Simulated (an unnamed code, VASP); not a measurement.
**TiSi: VASP beside the unnamed code**

```xyz
8
Lattice="6.4518 0.0000 0.0000 0.0000 3.6224 0.0000 0.0000 0.0000 4.9638" Properties=species:S:1:pos:R:3 pbc="T T T"
Ti    4.3621    0.9056    1.8195
Ti    2.0897    2.7168    3.1243
Ti    5.3156    2.7168    4.3214
Ti    1.1362    0.9056    0.6424
Si    3.5106    0.9056    4.2372
Si    2.9412    2.7168    0.7266
Si    6.1672    2.7168    1.7553
Si    0.2847    0.9056    3.2085
```

Alike in both runs: task single point; functional PBEsol; k mesh 6 × 12 × 8; occupations gaussian, width 0.15 eV; no spin polarisation.

```csv
,VASP,unnamed code
version,VASP 6.6.1,unnamed code
potentials or method,"VASP PAW PBE potentials, release 64 (Ti_sv, Si)","scalar-relativistic, plane waves, PAW"
plane-wave cutoff (eV),500,420
valence electrons in the cell,64,64
```

|  | VASP | unnamed code | unnamed code less VASP |
| --- | --- | --- | --- |
| gap on the k mesh at the Fermi level (eV) | none | none | - |
| pressure (GPa) | 0.1 | 0.0 | -0.10 |
| traceless stress, the component that is largest in VASP (GPa) | 0.16 | 0.16 | 0.000 |
| rms of the force components (eV/Å) | 0.059 | 0.059 | +0.0001 |

VASP's potentials were made for PBE, not for PBEsol. Atom by atom the forces differ by 0.001 eV/Å (rms over components). A gap of «none» marks a metal or a gap that the smearing closes.

Cost of the runs:

- unnamed code: 73 s of wall time on 2 threads of an Arm Neoverse N1, started by `dft run input.yaml --threads 2 --pin off --max-ram 5120MiB --backend cpu --events-out ev --progress --plain --runs-dir out`.

Each time is that of a single run on a shared host, so it is rough. A time includes anything else that the run computed. The unnamed code was a development build.
